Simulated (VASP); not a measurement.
Here is a VASP 6.6.1 calculation.

Contents of INCAR:

```
SYSTEM = AsP
  ALGO = Normal
  DIPOL = 0.5 0.5 0.500
  EDIFF = 1E-6
  ENCUT = 400
  GGA = PE
  GGA_COMPAT = .FALSE.
  IDIPOL = 3
  ISIF = 2
  ISMEAR = 0
  IVDW = 12
  LASPH = .TRUE.
  LCHARG = .TRUE.
  LDIPOL = .TRUE.
  LELF = .TRUE.
  LREAL = .FALSE.
  LVACPOTAV = .TRUE.
  LVHAR = .TRUE.
  LWAVE = .FALSE.
  NBANDS = 12
  NELM = 120
  NELMDL = -8
  PREC = Accurate
  SIGMA = 0.02
```

The input KPOINTS:

```
k-points
0
G
  9 9 1
  0 0 0
```

POSCAR

```
AsP
1.0
    3.5220000000      0.0000000000      0.0000000000
   -1.7610000000      3.0501414721      0.0000000000
    0.0000000000      0.0000000000     28.0000000000
P As
1 1
Direct
    0.3333333333      0.6666666667      0.5202678571
    0.6666666667      0.3333333333      0.4797321429
```

Potentials or basis: VASP PAW PBE potentials, release 64 (P, As).

Run with:

```bash
$ cat potpaw_PBE.64/P/POTCAR potpaw_PBE.64/As/POTCAR > POTCAR
$ mpirun -np 1 vasp_std > vasp.out
```

Problem. What does it give for the largest force?

Solution. 2.355 eV/Å.

Problem. Estimate the band gap on the k mesh.

Solution. 1.10 eV (least direct gap 1.35 eV).

Forces in eV/Å, atoms in the order of the input:
```
P    0.000  0.000  2.355
As   0.000  0.000 -2.355
```

Run time: the PBE+D3(BJ) single point behind this (2 atoms in its input) took 64 s of wall time on one MPI rank of Intel Xeon Platinum 8488C (Sapphire Rapids). The host was shared with other jobs.
